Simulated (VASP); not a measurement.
# Ta: single point with PBEsol

The system is Ta.

```
Ta
1.0
     2.85744    0.00000    0.00000
    -1.42872    2.47461    0.00000
     0.00000    0.00000    5.11946
Ta
2
Direct
  0.66667 0.33333 0.75000
  0.33333 0.66667 0.25000
```

This isn't the form of Ta at room conditions, which is bcc.

```yaml
Program: VASP 6.6.1
Task: single point
Functional: PBEsol
Potentials_or_basis: VASP PAW PBE potentials, release 64 (Ta_pv)
Cutoff: 500 eV
k_mesh: 11 × 11 × 5
Occupations: methfessel-paxton, width 0.1 eV
Spin: no spin polarisation
```

- Pressure: 0.1 GPa
- Band gap on the k mesh: zero (bands 11 and 12 overlap by 1.62 eV)

Levels at points of the mesh, in eV from the Fermi level:
| k point | band 8 | band 9 | band 10 | band 11 | band 12 | band 13 | band 14 | band 15 |
| --- | --- | --- | --- | --- | --- | --- | --- | --- |
| (0.00, 0.00, 0.00) | -5.10 | -0.72 | -0.09 | 0.55 | 0.55 | 1.13 | 1.13 | 3.08 |

It took 20 s on 1 thread of Intel Xeon 8481C, on a shared host, peak memory 0.17 GiB.

Caveat: the PAW data sets were made with another functional, which shifts forces and pressure a little; spin-orbit coupling is left out, which moves the levels of the heavy elements.
